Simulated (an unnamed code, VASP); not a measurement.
## Two plane-wave programs on As

```
As
1.0
     2.88818    0.00000    0.00000
    -1.44409    2.50124    0.00000
     0.00000    0.00000    2.72226
As
1
Direct
  0.00000 0.00000 0.00000
```

Alike in both runs: functional r2SCAN; k mesh 21 × 21 × 20; occupations gaussian, width 0.1 eV; no spin polarisation.

The unnamed code relaxed the structure, and its values are those at the end. VASP's run is a single point on that final structure, the one shown.

|  | VASP | unnamed code |
| --- | --- | --- |
| version | VASP 6.6.1 | unnamed code |
| potentials or method | VASP PAW PBE potentials, release 64 (As) | scalar-relativistic, plane waves, PAW |
| plane-wave cutoff (eV) | 520 | 500 |
| valence electrons in the cell | 5 | 15 |

VASP gave:

```
gap on the k mesh at the Fermi level (eV) : none
pressure (GPa)                            : -0.1
```

Task: What did the unnamed code give for the same quantities?

Result: gap on the k mesh at the Fermi level (eV): none; pressure (GPa): 0.0.

VASP's potentials were made for PBE, not for r2SCAN. A gap of «none» marks a metal or a gap that the smearing closes. VASP's potentials hold 5 valence electrons a cell and the unnamed code's 15, so a difference there can come from the potentials and not from the codes.
